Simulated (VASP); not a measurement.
Here is a VASP 6.6.1 calculation.

The input INCAR:

```
SYSTEM = InSe
PREC     = Accurate       ! precision mode
ENCUT    = 520            ! plane-wave cutoff, eV
EDIFF    = 1E-6           ! SCF threshold, eV
ISMEAR   = -1             ! smearing method
SIGMA    = 0.02           ! smearing width, eV
LREAL    = .False.        ! projectors in reciprocal space
LASPH    = .True.         ! aspherical terms in the spheres
NELM     = 100            ! most SCF steps
ALGO     = Normal         ! electronic algorithm
ISIF     = 2              ! what is computed and relaxed
LWAVE    = .False.        ! write WAVECAR
LCHARG   = .False.        ! write CHGCAR
GGA      = PS             ! functional
NBANDS   = 27             ! bands
```

File KPOINTS:

```
Automatic mesh
0
Gamma
  8 8 8
  0 0 0
```

File POSCAR:

```
InSe
1.0
    2.0046790657      1.1574019982      8.4280123726
   -2.0046790657      1.1574019982      8.4280123726
    0.0000000000     -2.3148039964      8.4280123726
In Se
2 2
Direct
    0.0007577104      0.0007577104      0.0007577104
    0.1105822022      0.1105822022      0.1105822022
    0.6169156840      0.6169156840      0.6169156840
    0.8277444034      0.8277444034      0.8277444034
```

Potentials or basis: VASP PAW PBE potentials, release 64 (In_d, Se).

Launch:

```sh
$ cat potpaw_PBE.64/In_d/POTCAR potpaw_PBE.64/Se/POTCAR > POTCAR
$ mpirun -np 1 vasp_std > vasp.out
```

Task: What does it give for the pressure?

Result: 0.0 GPa.

Task: What does it give for the band gap on the k mesh?

Result: 0.35 eV.

Task: Predict the largest force.

Result: 0.019 eV/Å.

Forces on the atoms (eV/Å):
```
In   0.000  0.000  0.019
In   0.000  0.000 -0.018
Se   0.000  0.000 -0.018
Se   0.000  0.000  0.018
```

Caveat: the PAW data sets were made with another functional, which shifts forces and pressure a little; spin-orbit coupling is left out, which moves the levels of the heavy elements.

**Measured values to compare with.**

From “The Interaction of Hydrogen with the van der Waals Crystal γ-InSe”, 2020, pmc:7321205, for a bulk crystal of InSe at 300 K: band gap 1.25 eV.

Measured gap of InSe: 1.25 eV (300 K; “The Interaction of Hydrogen with the van der Waals Crystal γ-InSe”, 2020, pmc:7321205). This calculation gives 0.35 eV (-0.90 eV). Spin-orbit coupling on In, Se is left out. The value is that of PBEsol on a finite k mesh, which can miss the band edges, without temperature or zero-point motion. Semilocal functionals fall short of measured gaps as a rule.

The PBEsol single point behind this (4 atoms in its input) took 16 min on one MPI rank of Intel Xeon Platinum 8259CL (Skylake/Cascade Lake). The host was shared with other jobs.
